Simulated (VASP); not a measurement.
# Si5PdW (P4/mmm) in VASP: a series of runs

Si5PdW is run at these levels: PBE; tasks: single point.

Everything below comes from runs of VASP 6.6.1. Logs are shortened: lines on timing, memory, paths and dates and some standing lists are left out, and cuts for length are marked.

### Step 1. The cell of the first run

It takes space group P4/mmm (No. 123, tetragonal). The conventional cell has a = 3.827 Å, b = 3.827 Å, c = 7.170 Å, α = 90.00°, β = 90.00°, γ = 90.00°. Within 3.4 Å of Si (site symmetry 2mm) lie 2 Pd at 2.56 Å and 7 Si at 2.69 to 3.39 Å and 2 W at 2.69 Å. Si (site symmetry 4/mmm) has 8 Si at 2.69 Å and 4 W at 2.71 Å and 2 Pd at 3.58 Å within 3.6 Å. Within 3.4 Å of Pd (site symmetry 4/mmm) lie 8 Si at 2.56 Å. W (site symmetry 4/mmm) has 12 Si at 2.69 to 2.71 Å within 3.5 Å.

The cell was generated, and may not be a known phase.

### Step 2. Single point, PBE

Input file INCAR:

```
PREC = Accurate
ENCUT = 500
EDIFF = 1E-6
ISMEAR = 0
SIGMA = 0.1
LREAL = F
LASPH = T
NELM = 120
ALGO = Normal
ISIF = 2
LWAVE = F
LCHARG = T
GGA = PE
LELF = T
LVHAR = T
NBANDS = 31
GGA_COMPAT = F
```

Input file KPOINTS:

```
regular mesh
0
Gamma
  4 4 4
```

Input file POSCAR:

```
Si5PdW
1.0
    3.8265275919      0.0000000000      0.0000000000
    0.0000000000      3.8265275919      0.0000000000
    0.0000000000      0.0000000000      7.1696828333
Si Pd W
5 1 1
Direct
    0.5000000000      0.0000000000      0.7638153219
    0.5000000000      0.0000000000      0.2361846781
    0.0000000000      0.5000000000      0.7638153219
    0.0000000000      0.5000000000      0.2361846781
    0.0000000000      0.0000000000      0.5000000000
    0.0000000000      0.0000000000      0.0000000000
    0.5000000000      0.5000000000      0.5000000000
```

Potentials or basis: VASP PAW PBE potentials, release 64 (Si, Pd, W_sv).

Command:

```console
cat potpaw_PBE.64/Si/POTCAR potpaw_PBE.64/Pd/POTCAR potpaw_PBE.64/W_sv/POTCAR > POTCAR
mpirun -np 1 vasp_std > vasp.out
```

OUTCAR:

```text
PREC = Accurate
   ENCUT = 500
   EDIFF = 1E-6
   ISMEAR = 0
   LREAL = F
   LASPH = T
   NELM = 120
   ISIF = 2
   GGA = PE

 ion  position               nearest neighbor table
   1  0.500  0.000  0.764-   6 2.56   6 2.56   7 2.69   7 2.69   5 2.69   5 2.69   3 2.71   3 2.71
                             3 2.71   3 2.71
   2  0.500  0.000  0.236-   6 2.56   6 2.56   7 2.69   7 2.69   5 2.69   5 2.69   4 2.71   4 2.71
                             4 2.71   4 2.71
   3  0.000  0.500  0.764-   6 2.56   6 2.56   7 2.69   5 2.69   5 2.69   7 2.69   1 2.71   1 2.71
                             1 2.71   1 2.71
   4  0.000  0.500  0.236-   6 2.56   6 2.56   7 2.69   5 2.69   5 2.69   7 2.69   2 2.71   2 2.71
                             2 2.71   2 2.71
   5  0.000  0.000  0.500-   1 2.69   2 2.69   3 2.69   4 2.69   3 2.69   4 2.69   1 2.69   2 2.69
                             7 2.71   7 2.71   7 2.71   7 2.71
   6  0.000  0.000  0.000-   1 2.56   2 2.56   3 2.56   4 2.56   3 2.56   4 2.56   1 2.56   2 2.56

   7  0.500  0.500  0.500-   1 2.69   2 2.69   3 2.69   4 2.69   1 2.69   2 2.69   3 2.69   4 2.69
                             5 2.71   5 2.71   5 2.71   5 2.71

  LATTYP: Found a simple tetragonal cell.
 ALAT       =     3.8265275919
 C/A-ratio  =     1.8736785927

  Lattice vectors:

 A1 = (   3.8265275919,   0.0000000000,   0.0000000000)
 A2 = (   0.0000000000,   3.8265275919,   0.0000000000)
 A3 = (   0.0000000000,   0.0000000000,   7.1696828333)

Analysis of symmetry for initial positions (statically):
=====================================================================
 Subroutine PRICEL returns:
 Original cell was already a primitive cell.

 Routine SETGRP: Setting up the symmetry group for a
 simple tetragonal supercell.

 Subroutine GETGRP returns: Found 16 space group operations
 (whereof 16 operations were pure point group operations)
 out of a pool of 16 trial point group operations.

The static configuration has the point symmetry D_4h.

Analysis of symmetry for dynamics (positions and initial velocities):
=====================================================================
 Subroutine PRICEL returns:
 Original cell was already a primitive cell.

 Routine SETGRP: Setting up the symmetry group for a
 simple tetragonal supercell.

 Subroutine GETGRP returns: Found 16 space group operations
 (whereof 16 operations were pure point group operations)
 out of a pool of 16 trial point group operations.

The dynamic configuration has the point symmetry D_4h.

 Subroutine INISYM returns: Found 16 space group operations
[... 105 lines left out ...]
   NFREE  =      0    steps in history (QN), initial steepest desc. (CG)
   ISIF   =      2    stress and relaxation
   ISYM   =      2    0-nonsym 1-usesym 2-fastsym
   POTIM  = 0.5000    time-step for ionic-motion
   TEBEG  =    0.0;   TEEND  =   0.0 temperature during run
   PSTRESS=    0.0 pullay stress
   NELECT =      44.0000    total number of electrons
   NUPDOWN=      -1.0000    fix difference up-down
   EMIN   =  10.00;   EMAX   =-10.00  energy-range for DOS
   EFERMI =   0.00;   METHOD = LEGACY
   ISMEAR =     0;   SIGMA  =   0.10  broadening in eV -4-tet -1-fermi 0-gaus
   EFERMI_NEDOS =   21; number of points for ismear=-14 and -15
   IALGO  =     38    algorithm
   IMIX   =      4    mixing-type and parameters
     AMIX     =   0.40;   BMIX     =  1.00
     AMIX_MAG =   1.60;   BMIX_MAG =  1.00
  volume/ion in A,a.u.               =      15.00       101.21
  Fermi-wavevector in a.u.,A,eV,Ry     =   1.225150  2.315197 20.422235  1.500992
  Thomas-Fermi vector in A             =   2.360198
   LORBIT       =      0    0 simple, 1 ext, 2 COOP (PROOUT), +10 PAW based schemes
   GGA     = PE    functional components
   LHFCALC =     F    Hartree Fock is set to
   AEXX    =    0.0000 exact exchange contribution
   IVDW    =     0    specifies the selected vdW correction
   LEPSILON=     F    determine dielectric tensor
   LRPA    =     F    only Hartree local field effects (RPA)
 non-spin polarized calculation
 Gauss-broadening in eV      SIGMA  =   0.10
  energy-cutoff  :      500.00
  volume of cell :      104.98
 maximum number of plane-waves:      2704
 NGX is ok and might be reduce to    28

 number of electron      44.0000002 magnetization

 Free energy of the ion-electron system (eV)
  ---------------------------------------------------
  ext. energy  EPLUGINS =         0.00000000
  ---------------------------------------------------
  free energy    TOTEN  =       -44.32142660 eV

  energy without entropy =      -44.29673329  energy(sigma->0) =      -44.30907995

 E-fermi :  10.2648     XC(G=0): -11.6310

 val. band max:       10.2601602107   @ k =   0.2500   0.0000   0.5000
 cond. band min:      10.2979138660   @ k =   0.5000   0.2500   0.5000
 fundamental gap:      0.0377536552
 Fermi energy:        10.2647518023

 k-point     1 :       0.0000    0.0000    0.0000
  band No.  band energies     occupation
      1     -63.8762      2.00000
      2     -28.1939      2.00000
      3     -28.1106      2.00000
      4     -28.1106      2.00000
      5      -3.4271      2.00000
      6      -1.0588      2.00000
[... 601 lines left out ...]
     30      14.3328      0.00000
     31      17.4091      0.00000

------------------------ aborting loop because EDIFF is reached ----------------------------------------

  FORCE on cell =-STRESS in cart. coord.  units (eV):
  Direction    XX          YY          ZZ          XY          YZ          ZX
  --------------------------------------------------------------------------------------
  -------------------------------------------------------------------------------------
  Total        0.2256140      0.2256140     -0.4515340      0.0000000      0.0000000     -0.0000000
  in kB        3.4432382      3.4432382     -6.8911453      0.0000000      0.0000000     -0.0000000
  external PRESSURE =      -0.0015563 kB  Pullay stress =       0.0000000 kB

 VOLUME and BASIS-vectors are now :
 -----------------------------------------------------------------------------
  energy-cutoff  :      500.00
  volume of cell :      104.98
      direct lattice vectors                 reciprocal lattice vectors
     3.826527592  0.000000000  0.000000000     0.261333540  0.000000000  0.000000000
     0.000000000  3.826527592  0.000000000     0.000000000  0.261333540  0.000000000
     0.000000000  0.000000000  7.169682833     0.000000000  0.000000000  0.139476184

 POSITION                                       TOTAL-FORCE (eV/Angst)
 -----------------------------------------------------------------------------------
      1.91326      0.00000      5.47631         0.000000     -0.000000     -0.062716
      1.91326      0.00000      1.69337        -0.000000      0.000000      0.062716
      0.00000      1.91326      5.47631         0.000000     -0.000000     -0.062716
      0.00000      1.91326      1.69337        -0.000000     -0.000000      0.062716
      0.00000      0.00000      3.58484         0.000000      0.000000      0.000000
      0.00000      0.00000      0.00000         0.000000      0.000000      0.000000
      1.91326      1.91326      3.58484         0.000000      0.000000      0.000000
 -----------------------------------------------------------------------------------
    total drift:                                0.000000      0.000000      0.000000

  FREE ENERGIE OF THE ION-ELECTRON SYSTEM (eV)
  ---------------------------------------------------
  free  energy   TOTEN  =       -44.3214266033 eV

  energy  without entropy=      -44.2967332898  energy(sigma->0) =      -44.30907995
```

OSZICAR:

```text
N       E                     dE             d eps       ncg     rms          rms(c)
DAV:   1     0.248362798044E+03    0.24836E+03   -0.21341E+04  1244   0.129E+03
DAV:   2    -0.318587635688E+02   -0.28022E+03   -0.26703E+03  1208   0.306E+02
DAV:   3    -0.459367129861E+02   -0.14078E+02   -0.13481E+02  1457   0.608E+01
DAV:   4    -0.462007646243E+02   -0.26405E+00   -0.26276E+00  1373   0.825E+00
DAV:   5    -0.462051203080E+02   -0.43557E-02   -0.43545E-02  1389   0.115E+00    0.245E+01
DAV:   6    -0.449165253014E+02    0.12886E+01   -0.12458E+01  1317   0.258E+01    0.100E+01
DAV:   7    -0.444506375573E+02    0.46589E+00   -0.35731E+00  1310   0.159E+01    0.644E+00
DAV:   8    -0.443326819788E+02    0.11796E+00   -0.35956E-01  1322   0.487E+00    0.115E+00
DAV:   9    -0.443297293047E+02    0.29527E-02   -0.81313E-02  1358   0.147E+00    0.773E-01
DAV:  10    -0.443215140508E+02    0.82153E-02   -0.23948E-02  1394   0.123E+00    0.343E-01
DAV:  11    -0.443214320926E+02    0.81958E-04   -0.36167E-03  1292   0.426E-01    0.138E-01
DAV:  12    -0.443214117231E+02    0.20370E-04   -0.43731E-04  1328   0.135E-01    0.706E-02
DAV:  13    -0.443214259177E+02   -0.14195E-04   -0.68788E-05  1379   0.563E-02    0.189E-02
DAV:  14    -0.443214267612E+02   -0.84353E-06   -0.12052E-05  1320   0.182E-02    0.843E-03
DAV:  15    -0.443214266033E+02    0.15786E-06   -0.19988E-06  1031   0.797E-03
   1 F= -.44321427E+02 E0= -.44309080E+02  d E =-.246933E-01
```

stdout:

```text
POSCAR found type information on POSCAR SiPdW
 POSCAR found :  3 types and       7 ions
 scaLAPACK will be used
 LDA part: xc-table for (Slater+PW92), standard interpolation
 POSCAR, INCAR and KPOINTS ok, starting setup
 FFT: planning ... GRIDC
 FFT: planning ... GRID_SOFT
 FFT: planning ... GRID
 WAVECAR not read
 entering main loop
```

Run time: 70 s. Hardware: 1 thread of Intel Xeon (Emerald Rapids), shared host; peak memory 0.22 GiB.

Results:

| Quantity | Value |
| --- | --- |
| Free energy | -44.3214 eV |
| Pressure | 0.0 GPa |
| Largest force | 0.063 eV/Å |
| Band gap on the k mesh | zero (bands 22 and 23 overlap by 0.95 eV) |

Forces on the atoms (eV/Å):
```
Si   0.000  0.000 -0.063
Si   0.000  0.000  0.063
Si   0.000  0.000 -0.063
Si   0.000  0.000  0.063
Si   0.000  0.000  0.000
Pd   0.000  0.000  0.000
W    0.000  0.000  0.000
```

Stress tensor (GPa, compression positive):
```
 0.34  0.00  0.00
 0.00  0.34  0.00
 0.00  0.00 -0.69
```

Caveat: the k points lie up to 0.41 Å⁻¹ apart, too coarse for converged energies and pressures of a metal; spin-orbit coupling is left out, which moves the levels of the heavy elements.

### Step 3. Single point, PBE

This run uses another cell than the first one, of 15.80 Å³/atom.

Input file INCAR:

```
PREC     = Accurate       # precision mode
ENCUT    = 500            # plane-wave cutoff, eV
EDIFF    = 1E-6           # SCF threshold, eV
ISMEAR   = 0              # smearing method
SIGMA    = 0.1            # smearing width, eV
LREAL    = F              # projectors in reciprocal space
LASPH    = T              # aspherical terms in the spheres
NELM     = 120            # most SCF steps
ALGO     = Normal         # electronic algorithm
ISIF     = 2              # what is computed and relaxed
LWAVE    = F              # write WAVECAR
LCHARG   = T              # write CHGCAR
GGA      = PE             # functional
LELF     = T              # ELF
LVHAR    = T            
NBANDS   = 31             # bands
GGA_COMPAT= F
```

KPOINTS is that of step 2.

Input file POSCAR:

```
Si5PdW
1.0
    4.3221756914      0.0000000000      0.0000000000
    0.0000000000      4.3221756914      0.0000000000
    0.0000000000      0.0000000000      5.9189413029
Si Pd W
5 1 1
Direct
    0.0000000000      0.5000000000      0.7243859818
    0.5000000000      0.0000000000      0.7243859818
    0.0000000000      0.5000000000      0.2756140182
    0.5000000000      0.0000000000      0.2756140182
    0.5000000000      0.5000000000      0.0000000000
    0.0000000000      0.0000000000      0.0000000000
    0.0000000000      0.0000000000      0.5000000000
```

Potentials or basis: VASP PAW PBE potentials, release 64 (Si, Pd, W_sv).

Command:

```console
cat potpaw_PBE.64/Si/POTCAR potpaw_PBE.64/Pd/POTCAR potpaw_PBE.64/W_sv/POTCAR > POTCAR
mpirun -np 1 vasp_std > vasp.out
```

It took 58 s on 1 thread of Intel Xeon 8481C, shared host; peak memory 0.24 GiB.

The run converged. Its results:

```yaml
Free_energy: -43.3372 eV
Pressure: 0.0 GPa
Largest_force: 0.045 eV/Å
Band_gap_on_the_k_mesh: zero (bands 22 and 23 overlap by 1.17 eV)
```

Forces in eV/Å, atoms in the order of the input:
```
Si   0.000  0.000 -0.045
Si   0.000  0.000 -0.045
Si   0.000  0.000  0.045
Si   0.000  0.000  0.045
Si   0.000  0.000  0.000
Pd   0.000  0.000  0.000
W    0.000  0.000  0.000
```

Stress tensor (GPa, compression positive):
```
 0.43  0.00  0.00
 0.00  0.43  0.00
 0.00  0.00 -0.83
```

Levels at points of the mesh, in eV from the Fermi level:
| k point | band 18 | band 19 | band 20 | band 21 | band 22 | band 23 | band 24 | band 25 | band 26 | band 27 |
| --- | --- | --- | --- | --- | --- | --- | --- | --- | --- | --- |
| (0.00, 0.00, 0.00) | -1.72 | -1.72 | -0.57 | -0.03 | 0.40 | 0.40 | 0.54 | 1.77 | 1.77 | 2.11 |
| (0.50, 0.00, 0.00) | -2.13 | -2.04 | -1.51 | -1.37 | -0.08 | 0.26 | 0.60 | 0.97 | 1.33 | 2.04 |
| (0.50, 0.50, 0.00) | -2.50 | -2.50 | -2.40 | -1.74 | -1.65 | 0.96 | 0.96 | 3.12 | 3.39 | 3.86 |
| (0.00, 0.00, 0.50) | -1.44 | -1.44 | -1.38 | -1.32 | -1.32 | -0.77 | -0.67 | 0.21 | 3.22 | 3.22 |
| (0.50, 0.00, 0.50) | -2.34 | -1.92 | -1.55 | -0.83 | 0.06 | 0.32 | 0.42 | 0.92 | 1.10 | 2.40 |
| (0.50, 0.50, 0.50) | -2.61 | -2.61 | -1.89 | -0.87 | -0.56 | 0.63 | 0.63 | 1.12 | 4.49 | 4.57 |

Caveat: the k points lie up to 0.36 Å⁻¹ apart, too coarse for converged energies and pressures of a metal; spin-orbit coupling is left out, which moves the levels of the heavy elements.

The gap in the log of VASP goes by the Fermi energy; the results here count the filled bands.